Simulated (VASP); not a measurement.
# InSb (R3m) in VASP: further runs, part 2 of 2

VASP 6.6.1. The steps go on from the part before.

## 3. Single point, r2SCAN (epitaxial 111 strain +3.0%)

File POSCAR:

```
InSb
1.0
   -0.1040675326      3.2738308755      3.2738308755
    3.2738308755     -0.1040675326      3.2738308755
    3.2738308755      3.2738308755     -0.1040675326
In Sb
1 1
Direct
   -0.0025395477     -0.0025395477     -0.0025395477
    0.2525395477      0.2525395477      0.2525395477
```

File INCAR.step1:

```
SYSTEM = InSb
ALGO = Normal
EDIFF = 1E-5
ENCUT = 550
GGA = PE
GGA_COMPAT = .FALSE.
ISMEAR = -1
LASPH = .TRUE.
LCHARG = .FALSE.
LREAL = .FALSE.
LWAVE = .TRUE.
NBANDS = 21
NELM = 120
PREC = Accurate
SIGMA = 0.02
```

File INCAR.step2:

```
SYSTEM = InSb
ALGO = Normal
EDIFF = 1E-6
ENCUT = 550
GGA_COMPAT = .FALSE.
ISIF = 2
ISMEAR = -1
ISTART = 1
LASPH = .TRUE.
LCHARG = .FALSE.
LMIXTAU = .TRUE.
LREAL = .FALSE.
LWAVE = .FALSE.
METAGGA = R2SCAN
NBANDS = 21
NELM = 120
PREC = Accurate
SIGMA = 0.02
```

File KPOINTS:

```
k-points
0
G
  6 6 6
  0 0 0
```

Potentials or basis: VASP PAW PBE potentials, release 64 (In_d, Sb_d_GW).

Launch:

```sh
cat potpaw_PBE.64/In_d/POTCAR potpaw_PBE.64/Sb_d_GW/POTCAR > POTCAR
cp INCAR.step1 INCAR
mpirun -np 1 vasp_std > vasp.out
cp INCAR.step2 INCAR
mpirun -np 1 vasp_std > vasp.out
```

OUTCAR:

```text
SYSTEM = InSb
   EDIFF = 1E-6
   ENCUT = 550
   ISIF = 2
   ISMEAR = -1
   ISTART = 1
   LASPH = .TRUE.
   LREAL = .FALSE.
   METAGGA = R2SCAN
   NELM = 120
   PREC = Accurate

 ion  position               nearest neighbor table
   1  0.997  0.997  0.997-   2 2.85   2 2.89   2 2.89   2 2.89
   2  0.253  0.253  0.253-   1 2.85   1 2.89   1 2.89   1 2.89

  LATTYP: Found a trigonal (rhomboedric) cell.
 ALAT       =     4.6310654556
 COS(alpha) =     0.4679758716

  Lattice vectors:

 A1 = (  -0.1040675326,   3.2738308755,   3.2738308755)
 A2 = (   3.2738308755,  -0.1040675326,   3.2738308755)
 A3 = (   3.2738308755,   3.2738308755,  -0.1040675326)

Analysis of symmetry for initial positions (statically):
=====================================================================
 Subroutine PRICEL returns:
 Original cell was already a primitive cell.

 Routine SETGRP: Setting up the symmetry group for a
 trigonal (rhombohedral) supercell.

 Subroutine GETGRP returns: Found  6 space group operations
 (whereof  6 operations were pure point group operations)
[... 159 lines left out ...]
  free energy    TOTEN  =       -48.74691902 eV

  energy without entropy =      -48.74691628  energy(sigma->0) =      -48.74691765

 E-fermi :   3.4060     XC(G=0):  -9.1674

 val. band max:        3.2491824063   @ k =   0.0000   0.0000   0.0000
 cond. band min:       3.5473256123   @ k =   0.0000   0.0000   0.0000
 fundamental gap:      0.2981432061
 Fermi energy:         3.4060257153

 k-point     1 :       0.0000    0.0000    0.0000
  band No.  band energies     occupation
      1     -25.8064      2.00000
      2     -25.8064      2.00000
      3     -25.8031      2.00000
      4     -25.7876      2.00000
      5     -25.7876      2.00000
      6     -11.6153      2.00000
[... 565 lines left out ...]
     20      13.2682      0.00000
     21      14.2110      0.00000

 [... further k-points ...]

------------------------ aborting loop because EDIFF is reached ----------------------------------------

  FORCE on cell =-STRESS in cart. coord.  units (eV):
  Direction    XX          YY          ZZ          XY          YZ          ZX
  --------------------------------------------------------------------------------------
  -------------------------------------------------------------------------------------
  Total       -0.7568597     -0.7568597     -0.7568597      0.3725041      0.3725041      0.3725041
  in kB      -16.4931889    -16.4931889    -16.4931889      8.1174618      8.1174618      8.1174618
  external PRESSURE =     -16.4931889 kB  Pullay stress =       0.0000000 kB

 VOLUME and BASIS-vectors are now :
 -----------------------------------------------------------------------------
  energy-cutoff  :      550.00
  volume of cell :       73.52
      direct lattice vectors                 reciprocal lattice vectors
    -0.104067533  3.273830875  3.273830875    -0.145630410  0.150411649  0.150411649
     3.273830875 -0.104067533  3.273830875     0.150411649 -0.145630410  0.150411649
     3.273830875  3.273830875 -0.104067533     0.150411649  0.150411649 -0.145630410

 POSITION                                       TOTAL-FORCE (eV/Angst)
 -----------------------------------------------------------------------------------
      6.42723      6.42723      6.42723         0.000521      0.000521      0.000521
      1.62726      1.62726      1.62726        -0.000521     -0.000521     -0.000521
 -----------------------------------------------------------------------------------
    total drift:                               -0.000520     -0.000520     -0.000520

  FREE ENERGIE OF THE ION-ELECTRON SYSTEM (eV)
  ---------------------------------------------------
  free  energy   TOTEN  =       -48.7469190238 eV

  energy  without entropy=      -48.7469162811  energy(sigma->0) =      -48.74691765
```

Run time: 1.8 min. Hardware: 1 thread of Intel Xeon 6975P-C (Granite Rapids), shared host; peak memory 0.25 GiB.

Results:

```
Free energy            : -48.7469 eV
Pressure               : -1.6 GPa
Band gap on the k mesh : 0.30 eV
```

Stress tensor (GPa, compression positive):
```
-1.65  0.81  0.81
 0.81 -1.65  0.81
 0.81  0.81 -1.65
```

Caveat: the cell differs from its parent crystal (epitaxial 111 strain +3.0%); semilocal functionals underestimate gaps, and a narrow one can read as zero; the PAW data sets were made with another functional, which shifts forces and pressure a little; spin-orbit coupling is left out, which moves the levels of the heavy elements. A k mesh can miss the band edges.

## 4. Single point, HSE06 (epitaxial 111 strain -3.0%)

File POSCAR:

```
InSb
1.0
    0.1031525913      3.2842802184      3.2842802184
    3.2842802184      0.1031525913      3.2842802184
    3.2842802184      3.2842802184      0.1031525913
In Sb
1 1
Direct
    0.0026055616      0.0026055616      0.0026055616
    0.2473944384      0.2473944384      0.2473944384
```

File INCAR.step1:

```
ALGO     = Normal         # electronic algorithm
EDIFF    = 1E-5           # SCF threshold, eV
ENCUT    = 400            # plane-wave cutoff, eV
GGA      = PE             # functional
GGA_COMPAT= F            
ISIF     = 2              # what is computed and relaxed
ISMEAR   = -1             # smearing method
LASPH    = T              # aspherical terms in the spheres
LCHARG   = F              # write CHGCAR
LREAL    = F              # projectors in reciprocal space
LWAVE    = T              # write WAVECAR
NBANDS   = 21             # bands
NELM     = 120            # most SCF steps
PREC     = Accurate       # precision mode
SIGMA    = 0.02           # smearing width, eV
```

File INCAR.step2:

```
ALGO     = Normal         # electronic algorithm
EDIFF    = 1E-6           # SCF threshold, eV
ENCUT    = 400            # plane-wave cutoff, eV
GGA      = PE             # functional
GGA_COMPAT= F            
HFSCREEN = 0.2079         # screening, 1/A
ISIF     = 2              # what is computed and relaxed
ISMEAR   = -1             # smearing method
ISTART   = 1            
LASPH    = T              # aspherical terms in the spheres
LCHARG   = F              # write CHGCAR
LHFCALC  = T              # exact exchange
LREAL    = F              # projectors in reciprocal space
LWAVE    = F              # write WAVECAR
NBANDS   = 21             # bands
NELM     = 120            # most SCF steps
PREC     = Accurate       # precision mode
PRECFOCK = Normal       
SIGMA    = 0.02           # smearing width, eV
```

File KPOINTS:

```
k-points
0
Gamma
  4 4 4
```

Launch:

```sh
cat potpaw_PBE.64/In_d/POTCAR potpaw_PBE.64/Sb_d_GW/POTCAR > POTCAR
cp INCAR.step1 INCAR
mpirun -np 1 vasp_std > vasp.out
cp INCAR.step2 INCAR
mpirun -np 1 vasp_std > vasp.out
```

It took 20 min on 1 thread of Intel Xeon 6975P-C (Granite Rapids), shared host; peak memory 0.3 GiB.

It converged, with:

```
Free energy            : -8.1049 eV
Pressure               : 1.8 GPa
Largest force          : 0.028 eV/Å
Band gap on the k mesh : 0.39 eV
```

Forces on the atoms (eV/Å):
```
In  -0.016 -0.016 -0.016
Sb   0.016  0.016  0.016
```

Stress tensor (GPa, compression positive):
```
 1.84 -1.03 -1.03
-1.03  1.84 -1.03
-1.03 -1.03  1.84
```

Levels at points of the mesh, in eV from the valence-band top:
| k point | band 11 | band 12 | band 13 | band 14 | band 15 | band 16 | band 17 | band 18 |
| --- | --- | --- | --- | --- | --- | --- | --- | --- |
| (0.00, 0.00, 0.00) | -11.93 | -0.41 | 0.00 | 0.00 | 0.39 | 3.30 | 3.61 | 3.61 |
| (0.50, 0.00, 0.00) | -10.33 | -6.22 | -1.40 | -1.18 | 0.88 | 4.27 | 4.34 | 6.63 |
| (0.50, 0.50, 0.00) | -9.68 | -6.57 | -2.76 | -2.45 | 1.50 | 1.96 | 8.99 | 9.05 |
| (0.50, 0.50, 0.50) | -10.54 | -6.36 | -1.02 | -1.02 | 1.47 | 4.56 | 4.56 | 6.90 |

Caveat: the k points lie up to 0.43 Å⁻¹ apart; the cell differs from its parent crystal (epitaxial 111 strain -3.0%); the PAW data sets were made with another functional, which shifts forces and pressure a little; spin-orbit coupling is left out, which moves the levels of the heavy elements. A k mesh can miss the band edges.

## 5. Single point, r2SCAN, non-collinear spin, zero start, spin-orbit coupling (epitaxial 111 strain +3.0%)

File POSCAR:

```
InSb
1.0
   -0.1040675326      3.2738308755      3.2738308755
    3.2738308755     -0.1040675326      3.2738308755
    3.2738308755      3.2738308755     -0.1040675326
In Sb
1 1
Direct
   -0.0025395477     -0.0025395477     -0.0025395477
    0.2525395477      0.2525395477      0.2525395477
```

File INCAR.step1:

```
PREC     = Accurate       # precision mode
ENCUT    = 520            # plane-wave cutoff, eV
ISMEAR   = -1             # smearing method
SIGMA    = 0.02           # smearing width, eV
LREAL    = F              # projectors in reciprocal space
LASPH    = T              # aspherical terms in the spheres
NELM     = 150            # most SCF steps
LNONCOLLINEAR= T              # non-collinear magnetism
MAGMOM   = 0 0 0 0 0 0    # initial moments
LSORBIT  = T              # spin-orbit coupling
GGA_COMPAT= F            
NBANDS   = 30             # bands
GGA      = PE             # functional
ALGO     = Normal         # electronic algorithm
EDIFF    = 1E-4           # SCF threshold, eV
LWAVE    = T              # write WAVECAR
LCHARG   = F              # write CHGCAR
```

File INCAR.step2:

```
PREC     = Accurate       # precision mode
ENCUT    = 520            # plane-wave cutoff, eV
EDIFF    = 1E-6           # SCF threshold, eV
ISMEAR   = -1             # smearing method
SIGMA    = 0.02           # smearing width, eV
LREAL    = F              # projectors in reciprocal space
LASPH    = T              # aspherical terms in the spheres
NELM     = 150            # most SCF steps
ALGO     = Normal         # electronic algorithm
ISIF     = 2              # what is computed and relaxed
LWAVE    = F              # write WAVECAR
LCHARG   = T              # write CHGCAR
LNONCOLLINEAR= T              # non-collinear magnetism
MAGMOM   = 0 0 0 0 0 0    # initial moments
LORBIT   = 11             # projections on sites
LSORBIT  = T              # spin-orbit coupling
GGA_COMPAT= F            
LORBMOM  = T            
METAGGA  = R2SCAN         # meta-GGA
LMIXTAU  = T            
LVHAR    = T            
NBANDS   = 30             # bands
ISTART   = 1
```

File KPOINTS:

```
Automatic mesh
0
Gamma
  6 6 6
```

Potentials or basis: VASP PAW PBE potentials, release 64 (In_d, Sb).

Launch:

```sh
cat potpaw_PBE.64/In_d/POTCAR potpaw_PBE.64/Sb/POTCAR > POTCAR
cp INCAR.step1 INCAR
mpirun -np 1 vasp_ncl > vasp.out
cp INCAR.step2 INCAR
mpirun -np 1 vasp_ncl > vasp.out
```

Wall time 12 min (1 thread of Intel Xeon Platinum 8488C (Sapphire Rapids), shared host); peak memory 0.56 GiB.

The run converged. Its results:

| Quantity | Value |
| --- | --- |
| Free energy | -48.8127 eV |
| Pressure | -1.6 GPa |
| Largest force | 0.004 eV/Å |
| Net moment | 0.00 μB per cell |
| Valence electrons inside the program's atomic spheres | In 11.40; Sb 2.45 |

Forces on the atoms (eV/Å):
```
In   0.003  0.003  0.003
Sb  -0.003 -0.003 -0.003
```

Stress tensor (GPa, compression positive):
```
-1.60  0.81  0.81
 0.81 -1.60  0.81
 0.81  0.81 -1.60
```

Moments on the atoms (μB; x, y, z):
```
In  0.00 0.00 0.00
Sb  0.00 0.00 0.00
```

Caveat: the cell differs from its parent crystal (epitaxial 111 strain +3.0%); the PAW data sets were made with another functional, which shifts forces and pressure a little.

## 6. Overview

| level | potentials or basis | spin | cell | k mesh | cutoff (eV) | grid for exact exchange (PRECFOCK) | share of exact exchange | screening parameter | gap on the mesh (eV) | pressure (GPa) |
| --- | --- | --- | --- | --- | --- | --- | --- | --- | --- | --- |
| r2SCAN | VASP PAW PBE potentials, release 64 (In_d, Sb_d_GW) | off | a = 4.646 Å, angles 57.9°, 2 atoms, epitaxial 111 strain -3.0% | 6 × 6 × 6 | 550 | - | - | - | 0.10 | 2.0 |
| r2SCAN | VASP PAW PBE potentials, release 64 (In_d, Sb_d_GW) | off | a = 4.631 Å, angles 62.1°, 2 atoms, epitaxial 111 strain +3.0% | 6 × 6 × 6 | 550 | - | - | - | 0.30 | -1.6 |
| HSE06 | VASP PAW PBE potentials, release 64 (In_d, Sb_d_GW) | off | a = 4.646 Å, angles 57.9°, 2 atoms, epitaxial 111 strain -3.0% | 4 × 4 × 4 | 400 | Normal | 0.25 | 0.2079 1/Å | 0.39 | 1.8 |
| r2SCAN | VASP PAW PBE potentials, release 64 (In_d, Sb) | non-collinear, zero start, SOC | a = 4.631 Å, angles 62.1°, 2 atoms, epitaxial 111 strain +3.0% | 6 × 6 × 6 | 520 | - | - | - | - | -1.6 |

Alike in all rows: task single point; smearing fermi-dirac 0.02 eV.

Caveats: some runs use coarse meshes; the PAW data sets were made with another functional, which shifts forces and pressure a little; spin-orbit coupling is left out, which moves the levels of the heavy elements (at least some runs); semilocal functionals underestimate gaps, and a narrow one can read as zero (at least some runs).

Absolute energies hang on the potentials; compare differences alone.
